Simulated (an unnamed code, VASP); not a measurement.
Mo in VASP and in the unnamed code

```
CELL_PARAMETERS angstrom
2.99001 0.00395 0.91079
-1.49702 2.21245 -0.45825
0.84645 0.00412 2.57351
ATOMIC_POSITIONS crystal
Mo 0.00000 0.00000 0.50000
```

Change from the starting cell: cell sheared at random, sigma 0.01, atoms nudged by 0.01 Å; relaxed back.

Alike in both runs: functional PBEsol; k mesh 12 × 12 × 14; occupations gaussian, width 0.15 eV; no spin polarisation.

The unnamed code relaxed the structure, and its values are those at the end. VASP's run is a single point on that final structure, the one shown.

|  | VASP | unnamed code |
| --- | --- | --- |
| version | VASP 6.6.1 | unnamed code |
| potentials or method | VASP PAW PBE potentials, release 64 (Mo_sv) | scalar-relativistic, plane waves, PAW |
| plane-wave cutoff (eV) | 520 | 420 |
| valence electrons in the cell | 14 | 14 |

VASP gave:

* gap on the k mesh at the Fermi level (eV): none
* pressure (GPa): 0.6

Q: Estimate the unnamed code's values.

A: gap on the k mesh at the Fermi level (eV): none; pressure (GPa): 0.0.

VASP's potentials were made for PBE, not for PBEsol. A gap of «none» marks a metal or a gap that the smearing closes. The functional is the same, so the differences come from potentials, cutoffs and numerics.

Cost of the runs:

|  | VASP | unnamed code |
| --- | --- | --- |
| wall time | not given | 189 s |
| run on | 1 core | 1 thread |
| processor | Intel Xeon 6975P-C (Granite Rapids) | Intel Xeon Platinum 8375C (Ice Lake) |
| launch command | `mpirun -np 1 vasp_std > vasp.out` | `dft run input.yaml --threads 1 --pin off --max-ram 2560MiB --backend cpu --events-out ev --progress --plain --runs-dir out` |

Each run was timed once on a shared host, so it is rough. The unnamed code's time covers its whole relaxation, of 20 steps. The unnamed code was a development build. These times show the scale of the cost.
